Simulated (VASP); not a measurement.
# Ag2O (Pn-3m) in VASP: a series of runs

Aim: see how the results for Ag2O move with the level of theory and the settings. Levels: r2SCAN, PBE. Tasks: single point.

Everything below comes from runs of VASP 6.6.1. Logs are shortened: lines on timing, memory, paths and dates and some standing lists are left out, and cuts for length are marked.

**1. The cell of the first run**

It takes space group Pn-3m (No. 224, cubic). Conventional cell: a = 4.803 Å, b = 4.803 Å, c = 4.803 Å, α = 90.00°, β = 90.00°, γ = 90.00°. Within 2.8 Å of Ag (site symmetry -3m) lie 2 O at 2.08 Å. O (site symmetry -43m) has 4 Ag at 2.08 Å within 2.8 Å.

**2. Single point, r2SCAN (18.47 Å³/atom)**

POSCAR reads:

```
Ag2O
1.0
    4.8032086422      0.0000000000      0.0000000000
    0.0000000000      4.8032086422      0.0000000000
    0.0000000000      0.0000000000      4.8032086422
Ag O
4 2
Direct
    0.2500000000      0.2500000000      0.2500000000
    0.2500000000      0.7500000000      0.7500000000
    0.7500000000      0.7500000000      0.2500000000
    0.7500000000      0.2500000000      0.7500000000
    0.0000000000      0.0000000000      0.0000000000
    0.5000000000      0.5000000000      0.5000000000
```

INCAR.step1 reads:

```
PREC     = Accurate       # precision mode
ENCUT    = 660            # plane-wave cutoff, eV
ISMEAR   = -1             # smearing method
SIGMA    = 0.02           # smearing width, eV
LREAL    = False          # projectors in reciprocal space
LASPH    = True           # aspherical terms in the spheres
NELM     = 120            # most SCF steps
NBANDS   = 37             # bands
GGA      = PE             # functional
ALGO     = Normal         # electronic algorithm
EDIFF    = 1E-5           # SCF threshold, eV
LWAVE    = True           # write WAVECAR
LCHARG   = False          # write CHGCAR
GGA_COMPAT= False
```

INCAR.step2 reads:

```
PREC     = Accurate       # precision mode
ENCUT    = 660            # plane-wave cutoff, eV
EDIFF    = 1E-6           # SCF threshold, eV
ISMEAR   = -1             # smearing method
SIGMA    = 0.02           # smearing width, eV
LREAL    = False          # projectors in reciprocal space
LASPH    = True           # aspherical terms in the spheres
NELM     = 120            # most SCF steps
ALGO     = Normal         # electronic algorithm
ISIF     = 2              # what is computed and relaxed
LWAVE    = False          # write WAVECAR
LCHARG   = True           # write CHGCAR
METAGGA  = R2SCAN         # meta-GGA
LMIXTAU  = True         
LELF     = True           # ELF
LVHAR    = True         
NBANDS   = 37             # bands
ISTART   = 1            
GGA_COMPAT= False
```

KPOINTS reads:

```
regular mesh
0
Gamma
  4 4 4
```

Potentials or basis: VASP PAW PBE potentials, release 64 (Ag, O).

Run with:

```bash
> cat potpaw_PBE.64/Ag/POTCAR potpaw_PBE.64/O/POTCAR > POTCAR
> cp INCAR.step1 INCAR
> mpirun -np 1 vasp_std > vasp.out
> cp INCAR.step2 INCAR
> mpirun -np 1 vasp_std > vasp.out
```

OUTCAR:

```text
PREC = Accurate
   ENCUT = 660
   EDIFF = 1E-6
   ISMEAR = -1
   LREAL = False
   LASPH = True
   NELM = 120
   ISIF = 2
   METAGGA = R2SCAN
   ISTART = 1

 ion  position               nearest neighbor table
   1  0.250  0.250  0.250-   5 2.08   6 2.08   4 3.40   2 3.40   3 3.40   2 3.40   4 3.40   2 3.40
                             3 3.40   2 3.40   3 3.40   4 3.40   4 3.40   3 3.40
   2  0.250  0.750  0.750-   5 2.08   6 2.08   4 3.40   1 3.40   3 3.40   1 3.40   3 3.40   1 3.40
                             4 3.40   1 3.40   3 3.40   4 3.40   3 3.40   4 3.40
   3  0.750  0.750  0.250-   5 2.08   6 2.08   4 3.40   1 3.40   2 3.40   2 3.40   4 3.40   1 3.40
                             4 3.40   4 3.40   1 3.40   2 3.40   2 3.40   1 3.40
   4  0.750  0.250  0.750-   5 2.08   6 2.08   3 3.40   1 3.40   2 3.40   1 3.40   3 3.40   2 3.40
                             3 3.40   3 3.40   1 3.40   2 3.40   1 3.40   2 3.40
   5  0.000  0.000  0.000-   1 2.08   2 2.08   3 2.08   4 2.08
   6  0.500  0.500  0.500-   1 2.08   2 2.08   3 2.08   4 2.08

  LATTYP: Found a simple cubic cell.
 ALAT       =     4.8032086422

  Lattice vectors:

 A1 = (   4.8032086422,   0.0000000000,   0.0000000000)
 A2 = (   0.0000000000,   4.8032086422,   0.0000000000)
 A3 = (   0.0000000000,   0.0000000000,   4.8032086422)

Analysis of symmetry for initial positions (statically):
=====================================================================
 Subroutine PRICEL returns:
 Original cell was already a primitive cell.

 Routine SETGRP: Setting up the symmetry group for a
 simple cubic supercell.

 Subroutine GETGRP returns: Found 48 space group operations
 (whereof 24 operations were pure point group operations)
 out of a pool of 48 trial point group operations.

The static configuration has the point symmetry T_d .
 The point group associated with its full space group is O_h .

Analysis of symmetry for dynamics (positions and initial velocities):
=====================================================================
 Subroutine PRICEL returns:
 Original cell was already a primitive cell.

 Routine SETGRP: Setting up the symmetry group for a
 simple cubic supercell.

 Subroutine GETGRP returns: Found 48 space group operations
 (whereof 24 operations were pure point group operations)
 out of a pool of 48 trial point group operations.

The dynamic configuration has the point symmetry T_d .
 The point group associated with its full space group is O_h .

 Subroutine INISYM returns: Found 48 space group operations
 (whereof 24 operations are pure point group operations),
 and found     1 'primitive' translations

----------------------------------------------------------------------------------------

                                     Primitive cell

  volume of cell :     110.8139

  direct lattice vectors                    reciprocal lattice vectors
     4.803208642  0.000000000  0.000000000     0.208194162  0.000000000  0.000000000
     0.000000000  4.803208642  0.000000000     0.000000000  0.208194162  0.000000000
     0.000000000  0.000000000  4.803208642     0.000000000  0.000000000  0.208194162

  length of vectors
     4.803208642  4.803208642  4.803208642     0.208194162  0.208194162  0.208194162

  position of ions in fractional coordinates (direct lattice)
     0.250000000  0.250000000  0.250000000
     0.250000000  0.750000000  0.750000000
     0.750000000  0.750000000  0.250000000
     0.750000000  0.250000000  0.750000000
     0.000000000  0.000000000  0.000000000
     0.500000000  0.500000000  0.500000000

  ion indices of the primitive-cell ions
   primitive index   ion index
                 1           1
                 2           2
                 3           3
                 4           4
                 5           5
                 6           6

----------------------------------------------------------------------------------------

 KPOINTS: regular mesh

Automatic generation of k-mesh.
 Grid dimensions read from file:
 generate k-points for:    4    4    4

 Generating k-lattice:

  Cartesian coordinates                     Fractional coordinates (reciprocal lattice)
     0.052048541  0.000000000  0.000000000     0.250000000  0.000000000  0.000000000
     0.000000000  0.052048541  0.000000000     0.000000000  0.250000000  0.000000000
     0.000000000  0.000000000  0.052048541     0.000000000  0.000000000  0.250000000

  Length of vectors
     0.052048541  0.052048541  0.052048541

  Shift w.r.t. Gamma in fractional coordinates (k-lattice)
     0.000000000  0.000000000  0.000000000

 Subroutine IBZKPT returns following result:
 ===========================================

 Found     10 irreducible k-points:

 Following reciprocal coordinates:
            Coordinates               Weight
  0.000000  0.000000  0.000000      1.000000
  0.250000  0.000000  0.000000      6.000000
  0.500000  0.000000  0.000000      3.000000
  0.250000  0.250000  0.000000     12.000000
  0.500000  0.250000  0.000000     12.000000
  0.500000  0.500000  0.000000      3.000000
  0.250000  0.250000  0.250000      8.000000
  0.500000  0.250000  0.250000     12.000000
  0.500000  0.500000  0.250000      6.000000
  0.500000  0.500000  0.500000      1.000000
   k-points           NKPTS =     10   k-points in BZ     NKDIM =     10   number of bands    NBANDS=     37
   number of dos      NEDOS =    301   number of ions     NIONS =      6
   total plane-waves  NPLWV =  64000
   dimension x,y,z NGX =    40 NGY =   40 NGZ =   40
   dimension x,y,z NGXF=    80 NGYF=   80 NGZF=   80
   ions per type =               4   2
   NGX,Y,Z   is equivalent  to a cutoff of  13.84, 13.84, 13.84 a.u.
   NGXF,Y,Z  is equivalent  to a cutoff of  27.69, 27.69, 27.69 a.u.
 SYSTEM =  unknown system
   PREC   = accura    normal or accurate (medium, high low for compatibility)
   ISTART =      1    job   : 0-new  1-cont  2-samecut
   ICHARG =      0    charge: 1-file 2-atom 10-const
   ISPIN  =      1    spin polarized calculation?
   LNONCOLLINEAR =      F non collinear calculations
   LSORBIT =      F    spin-orbit coupling
   LASPH  =      T    aspherical Exc in radial PAW
   ENCUT  =  660.0 eV  48.51 Ry    6.96 a.u.  10.06 10.06 10.06*2*pi/ulx,y,z
   NELM   =    120;   NELMIN=  2; NELMDL=  0     # of ELM steps
   EDIFF  = 0.1E-05   stopping-criterion for ELM
   LREAL  =      F    real-space projection
   EDIFFG = 0.1E-04   stopping-criterion for IOM
   NSW    =      0    number of steps for IOM
   IBRION =     -1    ionic relax: 0-MD 1-quasi-New 2-CG
   NFREE  =      0    steps in history (QN), initial steepest desc. (CG)
   ISIF   =      2    stress and relaxation
   ISYM   =      2    0-nonsym 1-usesym 2-fastsym
   POTIM  = 0.5000    time-step for ionic-motion
   TEBEG  =    0.0;   TEEND  =   0.0 temperature during run
   PSTRESS=    0.0 pullay stress
   NELECT =      56.0000    total number of electrons
   NUPDOWN=      -1.0000    fix difference up-down
   EMIN   =  10.00;   EMAX   =-10.00  energy-range for DOS
   EFERMI =   0.00;   METHOD = LEGACY
   ISMEAR =    -1;   SIGMA  =   0.02  broadening in eV -4-tet -1-fermi 0-gaus
   EFERMI_NEDOS =   21; number of points for ismear=-14 and -15
   IALGO  =     38    algorithm
   IMIX   =      4    mixing-type and parameters
     AMIX     =   0.40;   BMIX     =  1.00
     AMIX_MAG =   1.60;   BMIX_MAG =  1.00
  volume/ion in A,a.u.               =      18.47       124.63
  Fermi-wavevector in a.u.,A,eV,Ry     =   1.303985  2.464175 23.135045  1.700378
  Thomas-Fermi vector in A             =   2.434951
   LORBIT       =      0    0 simple, 1 ext, 2 COOP (PROOUT), +10 PAW based schemes
   METAGGA = R2SCAN    functional components
   LHFCALC =     F    Hartree Fock is set to
   AEXX    =    0.0000 exact exchange contribution
   IVDW    =     0    specifies the selected vdW correction
   LEPSILON=     F    determine dielectric tensor
   LRPA    =     F    only Hartree local field effects (RPA)
 non-spin polarized calculation
  energy-cutoff  :      660.00
  volume of cell :      110.81
 maximum number of plane-waves:      4337
   NGX = 21   NGY = 21   NGZ = 21

 number of electron      55.9999978 magnetization

 Free energy of the ion-electron system (eV)
  ---------------------------------------------------
  ext. energy  EPLUGINS =         0.00000000
  ---------------------------------------------------
  free energy    TOTEN  =       -98.33400871 eV

  energy without entropy =      -98.33391561  energy(sigma->0) =      -98.33396216

 E-fermi :   3.9451     XC(G=0): -10.7880

 val. band max:        3.8356512285   @ k =   0.0000   0.0000   0.0000
 cond. band min:       4.0323570199   @ k =   0.0000   0.0000   0.0000
 fundamental gap:      0.1967057914
 Fermi energy:         3.9450824136

 k-point     1 :       0.0000    0.0000    0.0000
  band No.  band energies     occupation
      1     -15.6477      2.00000
      2     -15.0692      2.00000
      3      -2.6970      2.00000
      4      -2.6970      2.00000
      5      -2.6970      2.00000
      6      -0.4841      2.00000
[... 29 lines left out ...]
     36      12.9082      0.00000
     37      12.9128      0.00000

 k-point     2 :       0.2500    0.0000    0.0000
  band No.  band energies     occupation
      1     -15.5662      2.00000
      2     -15.1574      2.00000
      3      -2.5015      2.00000
      4      -2.5015      2.00000
      5      -2.4203      2.00000
      6      -0.7183      2.00000
[... 29 lines left out ...]
     36      12.2612      0.00000
     37      12.2612      0.00000

 k-point     3 :       0.5000    0.0000    0.0000
  band No.  band energies     occupation
      1     -15.3651      2.00000
      2     -15.3651      2.00000
      3      -2.1808      2.00000
      4      -2.1808      2.00000
      5      -1.6692      2.00000
      6      -1.6692      2.00000
[... 29 lines left out ...]
     36      11.7984      0.00000
     37      12.7318      0.00000
[... 201 lines left out ...]
 k-point     9 :       0.5000    0.5000    0.2500
  band No.  band energies     occupation
      1     -15.5343      2.00000
      2     -15.1750      2.00000
      3      -2.4639      2.00000
      4      -2.4639      2.00000
      5      -2.3010      2.00000
      6      -0.8239      2.00000
[... 29 lines left out ...]
     36      11.7965      0.00000
     37      15.1314      0.00000

 k-point    10 :       0.5000    0.5000    0.5000
  band No.  band energies     occupation
      1     -15.6032      2.00000
      2     -15.0943      2.00000
      3      -2.5603      2.00000
      4      -2.5603      2.00000
      5      -2.5603      2.00000
      6      -0.2392      2.00000
[... 29 lines left out ...]
     36      10.2119      0.00000
     37      17.1408      0.00000

------------------------ aborting loop because EDIFF is reached ----------------------------------------

  FORCE on cell =-STRESS in cart. coord.  units (eV):
  Direction    XX          YY          ZZ          XY          YZ          ZX
  --------------------------------------------------------------------------------------
  -------------------------------------------------------------------------------------
  Total       -1.6469387     -1.6469387     -1.6469387      0.0000000     -0.0000000     -0.0000000
  in kB      -23.8118781    -23.8118781    -23.8118781      0.0000000     -0.0000000     -0.0000000
  external PRESSURE =     -23.8118781 kB  Pullay stress =       0.0000000 kB

 VOLUME and BASIS-vectors are now :
 -----------------------------------------------------------------------------
  energy-cutoff  :      660.00
  volume of cell :      110.81
      direct lattice vectors                 reciprocal lattice vectors
     4.803208642  0.000000000  0.000000000     0.208194162  0.000000000  0.000000000
     0.000000000  4.803208642  0.000000000     0.000000000  0.208194162  0.000000000
     0.000000000  0.000000000  4.803208642     0.000000000  0.000000000  0.208194162

 POSITION                                       TOTAL-FORCE (eV/Angst)
 -----------------------------------------------------------------------------------
      1.20080      1.20080      1.20080        -0.000000      0.000000     -0.000000
      1.20080      3.60241      3.60241         0.000000      0.000000     -0.000000
      3.60241      3.60241      1.20080         0.000000     -0.000000      0.000000
      3.60241      1.20080      3.60241        -0.000000     -0.000000      0.000000
      0.00000      0.00000      0.00000        -0.000000      0.000000     -0.000000
      2.40160      2.40160      2.40160         0.000000      0.000000     -0.000000
 -----------------------------------------------------------------------------------
    total drift:                                0.000000      0.000000     -0.000000

  FREE ENERGIE OF THE ION-ELECTRON SYSTEM (eV)
  ---------------------------------------------------
  free  energy   TOTEN  =       -98.3340087128 eV

  energy  without entropy=      -98.3339156081  energy(sigma->0) =      -98.33396216
```

It took 2.1 min on 1 thread of Intel Xeon 6975P-C (Granite Rapids), shared host; peak memory 0.27 GiB.

What came out:

```
Free energy            : -98.3340 eV
Pressure               : -2.4 GPa
Band gap on the k mesh : 0.20 eV
```

Caveat: semilocal functionals underestimate gaps, and a narrow one can read as zero; the PAW data sets were made with another functional, which shifts forces and pressure a little.

(Continued in part 2 of 3.)

The gap in the log of VASP goes by the Fermi energy; the results here count the filled bands.